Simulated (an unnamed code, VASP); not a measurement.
Two plane-wave programs on ZrO2

```
Zr O
1.0
     0.00000    2.50655    2.62106
     2.50655    0.00000    2.62106
     2.50655    2.50655    0.00000
Zr O
1 2
Direct
  0.00000 0.00000 0.00000
  0.25000 0.25000 0.25000
  0.75000 0.75000 0.75000
```

Change from the starting cell: strain -0.015 along x and y, +0.030 along z, atoms carried along.

Alike in both runs: task single point; functional r2SCAN; k mesh 8 × 8 × 8; occupations gaussian, width 0.05 eV; no spin polarisation.

|  | VASP | unnamed code |
| --- | --- | --- |
| version | VASP 6.6.1 | unnamed code |
| potentials or method | VASP PAW PBE potentials, release 64 (Zr_sv, O), cutoff 660 eV | scalar-relativistic, plane waves, PAW |
| valence electrons in the cell | 24 | 24 |

```csv
,VASP,unnamed code,unnamed code less VASP
gap on the k mesh at the Fermi level (eV),3.43,3.44,+0.012
least direct gap on the mesh (eV),3.96,3.97,+0.012
pressure (GPa),0.2,0.2,-0.01
"traceless stress, the component that is largest in VASP (GPa)",-13.83,-13.84,-0.017
```

VASP's potentials were made for PBE, not for r2SCAN.

How long it took:

|  | VASP | unnamed code |
| --- | --- | --- |
| wall time | not given | 5.1 s |
| run on | 1 core | 2 threads |
| processor | Intel Xeon 6975P-C (Granite Rapids) | Intel Xeon at 2.5 GHz (Skylake/Cascade Lake) |
| launch command | `mpirun -np 1 vasp_std > vasp.out` | `dft run input.yaml --threads 2 --pin off --max-ram 5120MiB --backend cpu --events-out ev --progress --plain --runs-dir out` |

Each time is that of a single run on a shared host, so it is rough. A run may also have computed things that aren't shown. The unnamed code was a development build.
